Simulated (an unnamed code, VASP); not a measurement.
LiCl in VASP and in the unnamed code

File POSCAR:

```
LiCl
1.0
    0.0000000000      2.5213819200      2.5213819200
    2.5213819200      0.0000000000      2.5213819200
    2.5213819200      2.5213819200      0.0000000000
Li Cl
1 1
Direct
    0.0000000000      0.0000000000      0.0000000000
    0.5000000000      0.5000000000      0.5000000000
```

INCAR.step1

```
SYSTEM = LiCl
ALGO = Normal
EDIFF = 1E-4
ENCUT = 520
GGA = PE
ISMEAR = -1
LASPH = .True.
LCHARG = .False.
LREAL = .False.
LWAVE = .True.
NELM = 80
PREC = Accurate
SIGMA = 0.02
```

File INCAR.step2:

```
SYSTEM = LiCl
ALGO = Normal
EDIFF = 1E-6
EDIFFG = -0.01
ENCUT = 520
IBRION = 2
ISIF = 2
ISMEAR = -1
ISTART = 1
LASPH = .True.
LCHARG = .False.
LMIXTAU = .True.
LREAL = .False.
LWAVE = .False.
METAGGA = R2SCAN
NELM = 80
NSW = 50
PREC = Accurate
SIGMA = 0.02
```

KPOINTS

```
k-points
0
Gamma
  10 10 10
  0 0 0
```

Input for the unnamed code:

```yaml
crystal:
  lattice:
    - [0.0, 2.52138192, 2.52138192]
    - [2.52138192, 0.0, 2.52138192]
    - [2.52138192, 2.52138192, 0.0]
  atoms:
    - { symbol: Li, position: [0.0, 0.0, 0.0] }
    - { symbol: Cl, position: [0.5, 0.5, 0.5] }
  symmetry: { tolerance: 0.0003 }
hamiltonian:
  xc: r2scan
  pseudopotentials: { kind: paw, paw: { folder: soft_1 } }
basis:
  ecutwfc: 500
magnetization:
  spin_polarized: false
scf:
  occupations: { method: fermi_dirac, width: 0.02 }
kpoints:
  mp_grid: { grid: [10, 10, 10], shift: [0, 0, 0] }
  band_path:
    path:
      - [0.0, 0.0, 0.0]
      - [0.5, 0.0, 0.5]
      - [0.625, 0.25, 0.625]
      - [0.375, 0.375, 0.75]
      - [0.0, 0.0, 0.0]
      - [0.5, 0.5, 0.5]
      - [0.5, 0.25, 0.75]
      - [0.5, 0.0, 0.5]
    npoints: 10
output:
  forces: true
  stress: true
  eigenvalues: true
  write_potential: true
  elf: true
  volumetric_format: npy
  dos: { e_range: [-12, 8], de: 0.05 }
relax:
  max_steps: 30
```

Alike in both runs: task relaxation of the atoms; functional r2SCAN; k mesh 10 × 10 × 10; occupations fermi-dirac, width 0.02 eV; no spin polarisation.

```csv
,VASP,unnamed code
version,VASP 6.6.1,unnamed code
potentials or method,"VASP PAW PBE potentials, release 64 (Li_sv, Cl)",PAW plane waves
plane-wave cutoff (eV),520,500
valence electrons in the cell,10,10
```

```csv
,VASP,unnamed code,unnamed code less VASP
"gap on the k mesh at the Fermi level, each at its own relaxed structure (eV)",7.60,7.56,-0.040
```

VASP's potentials were made for PBE, not for r2SCAN. The unnamed code's warnings: stress scf threshold loose.

Noted on VASP's run: the cutoff is under 1.25 times that of the potentials, so the pressure is a little rough; the relaxation stopped at its first step, so nothing moved.

Run times:

- unnamed code: 2.7 s of wall time on 2 threads of an Arm Neoverse V2, started by `dft run input.yaml --threads 2 --pin off --max-ram 5632MiB --backend cpu --events-out ev --progress --plain --runs-dir out`.

Each run was timed once on a shared host, so it is rough. The unnamed code's time covers its whole relaxation. The unnamed code was a development build.
